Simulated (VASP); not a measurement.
A run of VASP 6.6.1 is set up as follows.

File INCAR:

```
SYSTEM = Ge
PREC     = Accurate       ! precision mode
ENCUT    = 410            ! plane-wave cutoff, eV
EDIFF    = 1E-6           ! SCF threshold, eV
ISMEAR   = 0              ! smearing method
SIGMA    = 0.1            ! smearing width, eV
LREAL    = .FALSE.        ! projectors in reciprocal space
LASPH    = .TRUE.         ! aspherical terms in the spheres
NELM     = 120            ! most SCF steps
ALGO     = Normal         ! electronic algorithm
ISIF     = 2              ! what is computed and relaxed
LWAVE    = .FALSE.        ! write WAVECAR
LCHARG   = .TRUE.         ! write CHGCAR
LDIPOL   = .TRUE.       
IDIPOL   = 3            
DIPOL    = 0.5 0.5 0.500
GGA      = PE             ! functional
LELF     = .TRUE.         ! ELF
LVHAR    = .TRUE.       
LVACPOTAV= .TRUE.       
NBANDS   = 21             ! bands
GGA_COMPAT= .FALSE.      
NELMDL   = -8
```

KPOINTS

```
regular mesh
0
G
  6 6 1
  0 0 0
```

The input POSCAR:

```
Ge
1.0
    4.0729350596      0.0000000000      0.0000000000
   -2.0364675298      3.5272652296      0.0000000000
    0.0000000000      0.0000000000     28.0000000000
Ge
2
Direct
    0.3333333333      0.6666666667      0.5085714286
    0.6666666667      0.3333333333      0.4914285714
```

Potentials or basis: VASP PAW PBE potentials, release 64 (Ge_d).

The run is started by

```console
$ cat potpaw_PBE.64/Ge_d/POTCAR > POTCAR
$ mpirun -np 1 vasp_std > vasp.out
```

**Question.** Estimate the band gap on the k mesh.

**Answer.** Zero (bands 14 and 15 overlap by 0.36 eV).

**Question.** Predict the largest force.

**Answer.** 0.354 eV/Å.

Forces on the atoms (eV/Å):
```
Ge   0.000  0.000  0.354
Ge   0.000  0.000 -0.354
```

Timing: the PBE single point behind this (2 atoms in its input) took 78 s on one MPI rank of Intel Xeon 8481C. The host was shared with other jobs.
